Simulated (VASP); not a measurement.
# TaCl3F (C2) in VASP: single point with PBE

Aim: the single point of TaCl3F with PBE.

Program: VASP 6.6.1. These are calculated values, not measurements. Logs are shortened: lines on timing, memory, paths and dates and some standing lists are left out, and cuts for length are marked.

**1. The cell of the first run**

Symmetry: C2, No. 5, monoclinic system. The conventional cell has a = 6.694 Å, b = 6.692 Å, c = 4.761 Å, α = 90.00°, β = 90.01°, γ = 90.00°. Within 3.1 Å of Ta (site symmetry 2) lie 6 Cl at 2.37 to 2.38 Å. Cl (site symmetry 1) has 2 Ta at 2.37 Å within 3.1 Å. Within 3.2 Å of Cl (site symmetry 2) lie 2 Ta at 2.38 Å and 1 F at 3.16 Å. F (site symmetry 2) has 12 Cl at 3.16 to 3.53 Å and 8 Ta at 3.97 to 4.24 Å within 4.3 Å.

The cell was generated, and may not be a known phase.

**2. Single point, PBE**

INCAR reads:

```
SYSTEM = TaCl3F
PREC = Accurate
ENCUT = 600
EDIFF = 1E-6
ISMEAR = 0
SIGMA = 0.15
LREAL = .FALSE.
LASPH = .TRUE.
NELM = 120
ALGO = Normal
ISIF = 2
LWAVE = .FALSE.
LCHARG = .FALSE.
GGA = PE
NBANDS = 28
GGA_COMPAT = .FALSE.
```

KPOINTS reads:

```
Automatic mesh
0
G
  3 3 3
  0 0 0
```

POSCAR reads:

```
TaCl3F
1.0
    3.3467848644     -3.3460583243      0.0006640458
    3.3467848644      3.3460583243      0.0006640458
    0.0000144862      0.0000000000      4.7608448160
Ta Cl F
1 3 1
Direct
   -0.0088780026      1.0088780026      0.5000000000
    0.9950365133      0.5086686503      0.5011701991
    0.4913313497      0.0049634867      0.4988298009
    0.9878370145      0.0121629855      0.0000000000
    0.5158500651      0.4841499349      0.0000000000
```

Potentials or basis: VASP PAW PBE potentials, release 64 (Ta_pv, Cl, F).

The run is started by

```sh
$ cat potpaw_PBE.64/Ta_pv/POTCAR potpaw_PBE.64/Cl/POTCAR potpaw_PBE.64/F/POTCAR > POTCAR
$ mpirun -np 1 vasp_std > vasp.out
```

OUTCAR:

```text
SYSTEM = TaCl3F
   PREC = Accurate
   ENCUT = 600
   EDIFF = 1E-6
   ISMEAR = 0
   LREAL = .FALSE.
   LASPH = .TRUE.
   NELM = 120
   ISIF = 2
   GGA = PE

 ion  position               nearest neighbor table
   1  0.991  0.009  0.500-   2 2.37   3 2.37   3 2.37   2 2.37   4 2.38   4 2.38
   2  0.995  0.509  0.501-   1 2.37   1 2.37
   3  0.491  0.005  0.499-   1 2.37   1 2.37
   4  0.988  0.012  0.000-   1 2.38   1 2.38
   5  0.516  0.484  0.000-

  LATTYP: Found a base centered monoclinic cell.
 ALAT       =     6.6935698606
 B/A-ratio  =     0.9997828943
 C/A-ratio  =     0.7112564618
 COS(beta)  =    -0.0002014558

  Lattice vectors:

 A1 = (  -3.3467848644,   3.3460583243,  -0.0006640458)
 A2 = (  -3.3467848644,  -3.3460583243,  -0.0006640458)
 A3 = (   0.0000144862,   0.0000000000,   4.7608448160)

Analysis of symmetry for initial positions (statically):
=====================================================================
 Subroutine PRICEL returns:
 Original cell was already a primitive cell.

 Routine SETGRP: Setting up the symmetry group for a
 base centered monoclinic supercell.

 Subroutine GETGRP returns: Found  2 space group operations
 (whereof  2 operations were pure point group operations)
 out of a pool of  4 trial point group operations.

The static configuration has the point symmetry C_2 .

Analysis of symmetry for dynamics (positions and initial velocities):
=====================================================================
 Subroutine PRICEL returns:
 Original cell was already a primitive cell.

 Routine SETGRP: Setting up the symmetry group for a
 base centered monoclinic supercell.

 Subroutine GETGRP returns: Found  2 space group operations
 (whereof  2 operations were pure point group operations)
 out of a pool of  4 trial point group operations.

The dynamic configuration has the point symmetry C_2 .

 Subroutine INISYM returns: Found  2 space group operations
 (whereof  2 operations are pure point group operations),
 and found     1 'primitive' translations

----------------------------------------------------------------------------------------

                                     Primitive cell

[... 78 lines left out ...]
   LASPH  =      T    aspherical Exc in radial PAW
   ENCUT  =  600.0 eV  44.10 Ry    6.64 a.u.   9.45  9.45  9.51*2*pi/ulx,y,z
   NELM   =    120;   NELMIN=  2; NELMDL= -5     # of ELM steps
   EDIFF  = 0.1E-05   stopping-criterion for ELM
   LREAL  =      F    real-space projection
   EDIFFG = 0.1E-04   stopping-criterion for IOM
   NSW    =      0    number of steps for IOM
   IBRION =     -1    ionic relax: 0-MD 1-quasi-New 2-CG
   NFREE  =      0    steps in history (QN), initial steepest desc. (CG)
   ISIF   =      2    stress and relaxation
   ISYM   =      2    0-nonsym 1-usesym 2-fastsym
   POTIM  = 0.5000    time-step for ionic-motion
   TEBEG  =    0.0;   TEEND  =   0.0 temperature during run
   PSTRESS=    0.0 pullay stress
   NELECT =      39.0000    total number of electrons
   NUPDOWN=      -1.0000    fix difference up-down
   EMIN   =  10.00;   EMAX   =-10.00  energy-range for DOS
   EFERMI =   0.00;   METHOD = LEGACY
   ISMEAR =     0;   SIGMA  =   0.15  broadening in eV -4-tet -1-fermi 0-gaus
   EFERMI_NEDOS =   21; number of points for ismear=-14 and -15
   IALGO  =     38    algorithm
   IMIX   =      4    mixing-type and parameters
     AMIX     =   0.40;   BMIX     =  1.00
     AMIX_MAG =   1.60;   BMIX_MAG =  1.00
  volume/ion in A,a.u.               =      21.33       143.91
  Fermi-wavevector in a.u.,A,eV,Ry     =   1.170769  2.212433 18.649510  1.370700
  Thomas-Fermi vector in A             =   2.307223
   LORBIT       =      0    0 simple, 1 ext, 2 COOP (PROOUT), +10 PAW based schemes
   GGA     = PE    functional components
   LHFCALC =     F    Hartree Fock is set to
   AEXX    =    0.0000 exact exchange contribution
   IVDW    =     0    specifies the selected vdW correction
   LEPSILON=     F    determine dielectric tensor
   LRPA    =     F    only Hartree local field effects (RPA)
 non-spin polarized calculation
 Gauss-broadening in eV      SIGMA  =   0.15
  energy-cutoff  :      600.00
  volume of cell :      106.63
 maximum number of plane-waves:      3599
 NGX is ok and might be reduce to    40

 number of electron      39.0000001 magnetization

 Free energy of the ion-electron system (eV)
  ---------------------------------------------------
  ext. energy  EPLUGINS =         0.00000000
  ---------------------------------------------------
  free energy    TOTEN  =       -23.33773302 eV

  energy without entropy =      -23.25992125  energy(sigma->0) =      -23.29882714

 E-fermi :   2.3416     XC(G=0):  -9.0863

 val. band max:        2.1866566732   @ k =   0.0000   0.0000   0.0000
 cond. band min:       2.4140042626   @ k =  -0.3333  -0.0000   0.3333
 fundamental gap:      0.2273475894
 Fermi energy:         2.3415804494

 k-point     1 :       0.0000    0.0000    0.0000
  band No.  band energies     occupation
      1     -34.5160      2.00000
      2     -34.5153      2.00000
      3     -34.5045      2.00000
      4     -16.4082      2.00000
      5     -15.3118      2.00000
      6     -14.5441      2.00000
[... 299 lines left out ...]
     27       9.9989      0.00000
     28      10.0608      0.00000

------------------------ aborting loop because EDIFF is reached ----------------------------------------

  FORCE on cell =-STRESS in cart. coord.  units (eV):
  Direction    XX          YY          ZZ          XY          YZ          ZX
  --------------------------------------------------------------------------------------
  -------------------------------------------------------------------------------------
  Total        0.4340441      0.3750583     -0.0559375      0.0000000      0.0000000     -0.0013606
  in kB        6.5218240      5.6355209     -0.8405007      0.0000000      0.0000000     -0.0204442
  external PRESSURE =       3.7722814 kB  Pullay stress =       0.0000000 kB

 VOLUME and BASIS-vectors are now :
 -----------------------------------------------------------------------------
  energy-cutoff  :      600.00
  volume of cell :      106.63
      direct lattice vectors                 reciprocal lattice vectors
     3.346784864 -3.346058324  0.000664046     0.149397114 -0.149429553 -0.000000455
     3.346784864  3.346058324  0.000664046     0.149397114  0.149429553 -0.000000455
     0.000014486  0.000000000  4.760844816    -0.000041676  0.000000000  0.210046754

 POSITION                                       TOTAL-FORCE (eV/Angst)
 -----------------------------------------------------------------------------------
      3.34679     -3.28665      2.38109        -0.000000     -0.046758      0.000000
      5.03258     -1.62742      2.38699        -0.013998      0.027691     -0.004545
      1.66100     -1.62742      2.37518         0.013998      0.027691      0.004545
      3.34678     -3.26466      0.00066        -0.000000      0.013055      0.000000
      3.34678     -0.10607      0.00066        -0.000000     -0.021680     -0.000000
 -----------------------------------------------------------------------------------
    total drift:                               -0.000000     -0.000185     -0.000000

  FREE ENERGIE OF THE ION-ELECTRON SYSTEM (eV)
  ---------------------------------------------------
  free  energy   TOTEN  =       -23.3377330238 eV

  energy  without entropy=      -23.2599212548  energy(sigma->0) =      -23.29882714
```

OSZICAR:

```text
N       E                     dE             d eps       ncg     rms          rms(c)
DAV:   1     0.317372514594E+03    0.31737E+03   -0.20949E+04   560   0.140E+03
DAV:   2    -0.831345213411E+01   -0.32569E+03   -0.31757E+03   676   0.328E+02
DAV:   3    -0.286278795852E+02   -0.20314E+02   -0.20180E+02   684   0.809E+01
[... 14 lines left out ...]
DAV:  18    -0.233377560224E+02    0.53802E-04   -0.57754E-05   592   0.275E-02    0.669E-02
DAV:  19    -0.233377888296E+02   -0.32807E-04   -0.16511E-05   472   0.865E-03    0.949E-02
DAV:  20    -0.233377442367E+02    0.44593E-04   -0.41086E-05   532   0.110E-02    0.447E-02
DAV:  21    -0.233377339825E+02    0.10254E-04   -0.15080E-05   476   0.702E-03    0.146E-02
DAV:  22    -0.233377330238E+02    0.95873E-06   -0.22882E-06   328   0.347E-03
   1 F= -.23337733E+02 E0= -.23298827E+02  d E =-.778118E-01
```

It took 56 s on 1 thread of Intel Xeon (Emerald Rapids), shared host; peak memory 0.25 GiB.

Results:

```yaml
Free_energy: -23.3377 eV
Pressure: 0.4 GPa
Largest_force: 0.047 eV/Å
Band_gap_on_the_k_mesh: zero (an odd number of electrons rules out a gap without spin polarisation)
```

Forces in eV/Å, atoms in the order of the input:
```
Ta   0.000 -0.047  0.000
Cl  -0.014  0.028 -0.005
Cl   0.014  0.028  0.005
Cl   0.000  0.013  0.000
F    0.000 -0.022  0.000
```

Levels at points of the mesh, in eV from the Fermi level:
| k point | band 15 | band 16 | band 17 | band 18 | band 19 | band 20 | band 21 | band 22 | band 23 | band 24 |
| --- | --- | --- | --- | --- | --- | --- | --- | --- | --- | --- |
| (0.00, 0.00, 0.00) | -3.78 | -3.78 | -1.56 | -1.53 | -1.53 | -0.16 | -0.16 | -0.15 | 0.48 | 0.50 |

Caveat: the k points lie up to 0.44 Å⁻¹ apart, too coarse for converged energies and pressures of a metal; spin-orbit coupling is left out, which moves the levels of the heavy elements; an odd number of electrons without spin polarisation forces a metal; a magnetic or distorted state may lie lower.

The gap in the log of VASP goes by the Fermi energy; the results here count the filled bands.